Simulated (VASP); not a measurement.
A run of VASP 6.6.1 is set up as follows.

File POSCAR:

```
MgO
1.0
    0.0000000000      2.0259080155      2.0259080155
    2.0259080155      0.0000000000      2.0259080155
    2.0259080155      2.0259080155      0.0000000000
Mg O
1 1
Direct
    0.0000000000      0.0000000000      0.0000000000
    0.5000000000      0.5000000000      0.5000000000
```

Contents of INCAR.step1:

```
PREC     = Accurate       # precision mode
ENCUT    = 660            # plane-wave cutoff, eV
ISMEAR   = 0              # smearing method
SIGMA    = 0.01           # smearing width, eV
LREAL    = F              # projectors in reciprocal space
LASPH    = T              # aspherical terms in the spheres
NELM     = 120            # most SCF steps
NBANDS   = 11             # bands
GGA      = PE             # functional
ALGO     = Normal         # electronic algorithm
EDIFF    = 1E-5           # SCF threshold, eV
LWAVE    = T              # write WAVECAR
LCHARG   = F              # write CHGCAR
GGA_COMPAT= F
```

Contents of INCAR.step2:

```
PREC     = Accurate       # precision mode
ENCUT    = 660            # plane-wave cutoff, eV
EDIFF    = 1E-6           # SCF threshold, eV
ISMEAR   = 0              # smearing method
SIGMA    = 0.01           # smearing width, eV
LREAL    = F              # projectors in reciprocal space
LASPH    = T              # aspherical terms in the spheres
NELM     = 120            # most SCF steps
ALGO     = Normal         # electronic algorithm
ISIF     = 2              # what is computed and relaxed
LWAVE    = F              # write WAVECAR
LCHARG   = F              # write CHGCAR
METAGGA  = R2SCAN         # meta-GGA
LMIXTAU  = T            
NBANDS   = 11             # bands
ISTART   = 1            
GGA_COMPAT= F
```

File KPOINTS:

```
regular mesh
0
Gamma
  10 10 10
```

Potentials or basis: VASP PAW PBE potentials, release 64 (Mg, O).

Launch:

```sh
$ cat potpaw_PBE.64/Mg/POTCAR potpaw_PBE.64/O/POTCAR > POTCAR
$ cp INCAR.step1 INCAR
$ mpirun -np 1 vasp_std > vasp.out
$ cp INCAR.step2 INCAR
$ mpirun -np 1 vasp_std > vasp.out
```

(1) Estimate the pressure.

(2) Predict the band gap on the k mesh.

Answers

(1) 21.8 GPa.

(2) 6.88 eV.

Caveat: the cell stands under pressure; the PAW data sets were made with another functional, which shifts forces and pressure a little.

Cost: the r2SCAN single point behind this (2 atoms in its input) took 30 s on one MPI rank of Intel Xeon (Emerald Rapids). The host was shared with other jobs.
